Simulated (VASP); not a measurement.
# Zr2Si (P6mm) in VASP: single point with PBE

Aim: the single point of Zr2Si with PBE.

All numbers are computed with VASP 6.6.1; they aren't measurements. Logs are shortened: lines on timing, memory, paths and dates and some standing lists are left out, and cuts for length are marked.

### Step 1. The cell of the first run

The structure is hexagonal, space group P6mm (No. 183). The conventional cell has a = 3.838 Å, b = 3.838 Å, c = 3.733 Å, α = 90.00°, β = 90.00°, γ = 120.00°. Zr (site symmetry 3m) has 3 Zr at 2.22 Å and 3 Si at 2.78 Å within 2.9 Å. Si (site symmetry 6mm) has 12 Zr at 2.78 to 3.03 Å within 3.7 Å.

### Step 2. Single point, PBE

The input, INCAR:

```
PREC     = Accurate       # precision mode
ENCUT    = 520            # plane-wave cutoff, eV
EDIFF    = 1E-6           # SCF threshold, eV
ISMEAR   = 0              # smearing method
SIGMA    = 0.1            # smearing width, eV
LREAL    = F              # projectors in reciprocal space
LASPH    = T              # aspherical terms in the spheres
NELM     = 80             # most SCF steps
ALGO     = Normal         # electronic algorithm
ISIF     = 2              # what is computed and relaxed
LWAVE    = F              # write WAVECAR
LCHARG   = F              # write CHGCAR
GGA      = PE             # functional
NBANDS   = 21             # bands
```

The input, KPOINTS:

```
Automatic mesh
0
Gamma
  6 6 6
```

The input, POSCAR:

```
Zr2Si
1.0
    3.8383900700      0.0000000000      0.0000000000
   -1.9191950400      3.3241433100      0.0000000000
    0.0000000000      0.0000000000      3.7334512700
Zr Si
2 1
Direct
    0.3333333300      0.6666666700      0.6345633200
    0.6666666700      0.3333333300      0.6345633200
    0.0000000000      0.0000000000      0.0820479700
```

Potentials or basis: VASP PAW PBE potentials, release 64 (Zr_sv, Si).

Command:

```console
cat potpaw_PBE.64/Zr_sv/POTCAR potpaw_PBE.64/Si/POTCAR > POTCAR
mpirun -np 1 vasp_std > vasp.out
```

OUTCAR:

```text
PREC = Accurate
   ENCUT = 520
   EDIFF = 1E-6
   ISMEAR = 0
   LREAL = F
   LASPH = T
   NELM = 80
   ISIF = 2
   GGA = PE

 ion  position               nearest neighbor table
   1  0.333  0.667  0.635-   2 2.22   2 2.22   2 2.22   3 2.78   3 2.78   3 2.78   3 3.03   3 3.03
                             3 3.03
   2  0.667  0.333  0.635-   1 2.22   1 2.22   1 2.22   3 2.78   3 2.78   3 2.78   3 3.03   3 3.03
                             3 3.03
   3  0.000  0.000  0.082-   1 2.78   2 2.78   2 2.78   1 2.78   2 2.78   1 2.78   1 3.03   2 3.03
                             1 3.03   2 3.03   2 3.03   1 3.03

  LATTYP: Found a hexagonal cell.
 ALAT       =     3.8383900700
 C/A-ratio  =     0.9726607254

  Lattice vectors:

 A1 = (   3.8383900700,   0.0000000000,   0.0000000000)
 A2 = (  -1.9191950400,   3.3241433100,   0.0000000000)
 A3 = (   0.0000000000,   0.0000000000,   3.7334512700)

Analysis of symmetry for initial positions (statically):
=====================================================================
 Subroutine PRICEL returns:
 Original cell was already a primitive cell.

 Routine SETGRP: Setting up the symmetry group for a
 hexagonal supercell.

 Subroutine GETGRP returns: Found 12 space group operations
 (whereof 12 operations were pure point group operations)
 out of a pool of 24 trial point group operations.

The static configuration has the point symmetry C_6v.

Analysis of symmetry for dynamics (positions and initial velocities):
=====================================================================
 Subroutine PRICEL returns:
 Original cell was already a primitive cell.

 Routine SETGRP: Setting up the symmetry group for a
 hexagonal supercell.

 Subroutine GETGRP returns: Found 12 space group operations
 (whereof 12 operations were pure point group operations)
 out of a pool of 24 trial point group operations.

The dynamic configuration has the point symmetry C_6v.

 Subroutine INISYM returns: Found 12 space group operations
 (whereof 12 operations are pure point group operations),
 and found     1 'primitive' translations

----------------------------------------------------------------------------------------

                                     Primitive cell

  volume of cell :      47.6364

  direct lattice vectors                    reciprocal lattice vectors
     3.838390070  0.000000000  0.000000000     0.260525893  0.150414695  0.000000000
    -1.919195040  3.324143310  0.000000000     0.000000000  0.300829389  0.000000000
     0.000000000  0.000000000  3.733451270     0.000000000  0.000000000  0.267848681

  length of vectors
     3.838390070  3.838390072  3.733451270     0.300829389  0.300829389  0.267848681

  position of ions in fractional coordinates (direct lattice)
     0.333333330  0.666666670  0.634563320
     0.666666670  0.333333330  0.634563320
     0.000000000  0.000000000  0.082047970

  ion indices of the primitive-cell ions
   primitive index   ion index
                 1           1
                 2           2
                 3           3

----------------------------------------------------------------------------------------

 KPOINTS: Automatic mesh

Automatic generation of k-mesh.
 Grid dimensions read from file:
 generate k-points for:    6    6    6

 Generating k-lattice:

  Cartesian coordinates                     Fractional coordinates (reciprocal lattice)
     0.043420982  0.025069116  0.000000000     0.166666667  0.000000000  0.000000000
     0.000000000  0.050138231  0.000000000     0.000000000  0.166666667  0.000000000
     0.000000000  0.000000000  0.044641447     0.000000000  0.000000000  0.166666667

  Length of vectors
     0.050138231  0.050138231  0.044641447

  Shift w.r.t. Gamma in fractional coordinates (k-lattice)
     0.000000000  0.000000000  0.000000000

 Subroutine IBZKPT returns following result:
 ===========================================

 Found     28 irreducible k-points:

 Following reciprocal coordinates:
            Coordinates               Weight
  0.000000  0.000000  0.000000      1.000000
  0.166667  0.000000  0.000000      6.000000
  0.333333  0.000000  0.000000      6.000000
  0.500000  0.000000  0.000000      3.000000
  0.166667  0.166667  0.000000      6.000000
  0.333333  0.166667  0.000000     12.000000
[... 16 lines left out ...]
  0.166667  0.000000  0.500000      6.000000
  0.333333  0.000000  0.500000      6.000000
 [... further k-points ...]
   k-points           NKPTS =     28   k-points in BZ     NKDIM =     28   number of bands    NBANDS=     21
   number of dos      NEDOS =    301   number of ions     NIONS =      3
   total plane-waves  NPLWV =  25200
   dimension x,y,z NGX =    30 NGY =   30 NGZ =   28
   dimension x,y,z NGXF=    60 NGYF=   60 NGZF=   56
   ions per type =               2   1
   NGX,Y,Z   is equivalent  to a cutoff of  12.99, 12.99, 12.47 a.u.
   NGXF,Y,Z  is equivalent  to a cutoff of  25.99, 25.99, 24.94 a.u.
 SYSTEM =  unknown system
   PREC   = accura    normal or accurate (medium, high low for compatibility)
   ISTART =      0    job   : 0-new  1-cont  2-samecut
   ICHARG =      2    charge: 1-file 2-atom 10-const
   ISPIN  =      1    spin polarized calculation?
   LNONCOLLINEAR =      F non collinear calculations
   LSORBIT =      F    spin-orbit coupling
   LASPH  =      T    aspherical Exc in radial PAW
   ENCUT  =  520.0 eV  38.22 Ry    6.18 a.u.   7.14  7.14  6.94*2*pi/ulx,y,z
   NELM   =     80;   NELMIN=  2; NELMDL= -5     # of ELM steps
   EDIFF  = 0.1E-05   stopping-criterion for ELM
   LREAL  =      F    real-space projection
   EDIFFG = 0.1E-04   stopping-criterion for IOM
   NSW    =      0    number of steps for IOM
   IBRION =     -1    ionic relax: 0-MD 1-quasi-New 2-CG
   NFREE  =      0    steps in history (QN), initial steepest desc. (CG)
   ISIF   =      2    stress and relaxation
   ISYM   =      2    0-nonsym 1-usesym 2-fastsym
   POTIM  = 0.5000    time-step for ionic-motion
   TEBEG  =    0.0;   TEEND  =   0.0 temperature during run
   PSTRESS=    0.0 pullay stress
   NELECT =      28.0000    total number of electrons
   NUPDOWN=      -1.0000    fix difference up-down
   EMIN   =  10.00;   EMAX   =-10.00  energy-range for DOS
   EFERMI =   0.00;   METHOD = LEGACY
   ISMEAR =     0;   SIGMA  =   0.10  broadening in eV -4-tet -1-fermi 0-gaus
   EFERMI_NEDOS =   21; number of points for ismear=-14 and -15
   IALGO  =     38    algorithm
   IMIX   =      4    mixing-type and parameters
     AMIX     =   0.40;   BMIX     =  1.00
     AMIX_MAG =   1.60;   BMIX_MAG =  1.00
  volume/ion in A,a.u.               =      15.88       107.16
  Fermi-wavevector in a.u.,A,eV,Ry     =   1.371348  2.591472 25.587059  1.880596
  Thomas-Fermi vector in A             =   2.497053
   LORBIT       =      0    0 simple, 1 ext, 2 COOP (PROOUT), +10 PAW based schemes
   GGA     = PE    functional components
   LHFCALC =     F    Hartree Fock is set to
   AEXX    =    0.0000 exact exchange contribution
   IVDW    =     0    specifies the selected vdW correction
   LEPSILON=     F    determine dielectric tensor
   LRPA    =     F    only Hartree local field effects (RPA)
 non-spin polarized calculation
 Gauss-broadening in eV      SIGMA  =   0.10
  energy-cutoff  :      520.00
  volume of cell :       47.64
 maximum number of plane-waves:      1311
 NGX is ok and might be reduce to    30
   NGX = 15   NGY = 15   NGZ = 13

 number of electron      28.0000001 magnetization

 Free energy of the ion-electron system (eV)
  ---------------------------------------------------
  ext. energy  EPLUGINS =         0.00000000
  ---------------------------------------------------
  free energy    TOTEN  =       -16.94825757 eV

  energy without entropy =      -16.93290973  energy(sigma->0) =      -16.94058365

 E-fermi :  12.1863     XC(G=0): -12.0742

 val. band max:       12.1731300397   @ k =   0.1667   0.1667   0.1667
 cond. band min:      12.2136271340   @ k =   0.0000   0.0000   0.3333
 fundamental gap:      0.0404970943
 Fermi energy:        12.1863451826

 k-point     1 :       0.0000    0.0000    0.0000
  band No.  band energies     occupation
      1     -37.5075      2.00000
      2     -34.8426      2.00000
      3     -17.1287      2.00000
      4     -17.1287      2.00000
      5     -15.1627      2.00000
      6     -13.2196      2.00000
[... 13 lines left out ...]
     20      15.8909      0.00000
     21      17.5923      0.00000

 k-point     2 :       0.1667    0.0000    0.0000
  band No.  band energies     occupation
      1     -37.3759      2.00000
      2     -35.0352      2.00000
      3     -17.2534      2.00000
      4     -16.8763      2.00000
      5     -15.0576      2.00000
      6     -13.3467      2.00000
[... 13 lines left out ...]
     20      17.2629      0.00000
     21      17.8714      0.00000

 k-point     3 :       0.3333    0.0000    0.0000
  band No.  band energies     occupation
      1     -37.0247      2.00000
      2     -35.5052      2.00000
      3     -17.4767      2.00000
      4     -16.3270      2.00000
      5     -14.7815      2.00000
      6     -13.6661      2.00000
[... 13 lines left out ...]
     20      17.9663      0.00000
     21      18.5755      0.00000
[... 457 lines left out ...]
 k-point    23 :       0.1667    0.0000    0.5000
  band No.  band energies     occupation
      1     -37.3669      2.00000
      2     -35.0291      2.00000
      3     -17.2386      2.00000
      4     -16.8617      2.00000
      5     -15.2555      2.00000
      6     -13.4424      2.00000
[... 13 lines left out ...]
     20      18.2114      0.00000
     21      18.5533      0.00000

 k-point    24 :       0.3333    0.0000    0.5000
  band No.  band energies     occupation
      1     -37.0162      2.00000
      2     -35.4985      2.00000
      3     -17.4604      2.00000
      4     -16.3077      2.00000
      5     -14.9591      2.00000
      6     -13.7797      2.00000
[... 13 lines left out ...]
     20      17.4068      0.00000
     21      18.1720      0.00000

 [... further k-points ...]

------------------------ aborting loop because EDIFF is reached ----------------------------------------

  FORCE on cell =-STRESS in cart. coord.  units (eV):
  Direction    XX          YY          ZZ          XY          YZ          ZX
  --------------------------------------------------------------------------------------
  -------------------------------------------------------------------------------------
  Total       25.2704654     25.2704654     -2.3158075     -0.0000000      0.0000000     -0.0000000
  in kB      849.9326062    849.9326060    -77.8885668     -0.0000013      0.0000000     -0.0000000
  external PRESSURE =     540.6588818 kB  Pullay stress =       0.0000000 kB

 VOLUME and BASIS-vectors are now :
 -----------------------------------------------------------------------------
  energy-cutoff  :      520.00
  volume of cell :       47.64
      direct lattice vectors                 reciprocal lattice vectors
     3.838390070  0.000000000  0.000000000     0.260525893  0.150414695  0.000000000
    -1.919195040  3.324143310  0.000000000     0.000000000  0.300829389  0.000000000
     0.000000000  0.000000000  3.733451270     0.000000000  0.000000000  0.267848681

 POSITION                                       TOTAL-FORCE (eV/Angst)
 -----------------------------------------------------------------------------------
     -0.00000      2.21610      2.36911         0.000000     -0.000000     -0.470074
      1.91920      1.10805      2.36911        -0.000000      0.000000     -0.470074
      0.00000      0.00000      0.30632         0.000000     -0.000000      0.940149
 -----------------------------------------------------------------------------------
    total drift:                               -0.000000     -0.000000      0.000566

  FREE ENERGIE OF THE ION-ELECTRON SYSTEM (eV)
  ---------------------------------------------------
  free  energy   TOTEN  =       -16.9482575718 eV

  energy  without entropy=      -16.9329097324  energy(sigma->0) =      -16.94058365
```

Wall time 24 s (1 thread of Intel Xeon 6975P-C, shared host); peak memory 0.17 GiB.

Results:

```yaml
Free_energy: -16.9483 eV
Pressure: 54.1 GPa
Largest_force: 0.940 eV/Å
Band_gap_on_the_k_mesh: zero (band 14 reaches 13.35 eV, above the bottom of band 15 at 11.38 eV)
```

Forces in eV/Å, atoms in the order of the input:
```
Zr   0.000  0.000 -0.470
Zr   0.000  0.000 -0.470
Si   0.000  0.000  0.940
```

Levels at points of the mesh, in eV from the Fermi level:
```csv
k point,band 11,band 12,band 13,band 14,band 15,band 16,band 17,band 18
"(0.00, 0.00, 0.00)",-1.29,-1.29,-0.86,-0.86,0.55,3.24,3.33,3.33
"(0.50, 0.00, 0.00)",-3.00,-2.85,-2.56,-1.99,0.57,0.89,1.13,2.84
"(0.00, 0.00, 0.50)",-2.32,-2.32,-0.98,-0.98,0.47,0.80,0.80,3.96
"(0.50, 0.00, 0.50)",-4.56,-3.43,-1.96,1.16,1.50,2.51,2.55,4.35
```
